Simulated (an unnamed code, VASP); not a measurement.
**One calculation of TiRu2, two programs**

```
Ti Ru
1.0
     4.31266    0.00000    0.00000
    -2.15633    3.73488    0.00000
     0.00000    0.00000    2.77875
Ti Ru
1 2
Direct
  0.00000 0.00000 0.00000
  0.33333 0.66667 0.50000
  0.66667 0.33333 0.50000
```

Alike in both runs: functional PBE; k mesh 12 × 12 × 16; occupations gaussian, width 0.1 eV; no spin polarisation.

The unnamed code relaxed the structure, and its values are those at the end. VASP's run is a single point on that final structure, the one shown.

|  | VASP | unnamed code |
| --- | --- | --- |
| version | VASP 6.6.1 | unnamed code |
| potentials or method | VASP PAW PBE potentials, release 64 (Ti_sv, Ru_pv) | scalar-relativistic, plane waves, PAW |
| plane-wave cutoff (eV) | 520 | 420 |
| valence electrons in the cell | 40 | 44 |

|  | VASP | unnamed code | unnamed code less VASP |
| --- | --- | --- | --- |
| gap on the k mesh at the Fermi level (eV) | none | none | - |
| pressure (GPa) | -0.5 | 0.0 | +0.50 |

A gap of «none» marks a metal or a gap that the smearing closes. With one functional, cell and mesh, what is left measures potentials, basis and numerics. VASP's potentials hold 40 valence electrons a cell and the unnamed code's 44, so a difference there can come from the potentials and not from the codes.

Time and hardware:

- unnamed code: 29 s of wall time on 1 thread of an Intel Xeon 6975P-C (Granite Rapids), started by `dft run input.yaml --threads 1 --pin off --max-ram 2560MiB --backend cpu --events-out ev --progress --plain --runs-dir out`.

Each time is that of a single run on a host shared with other jobs, which can slow it. The unnamed code's time covers its whole relaxation, of 5 steps. The unnamed code was a development build. These times show the scale of the cost.
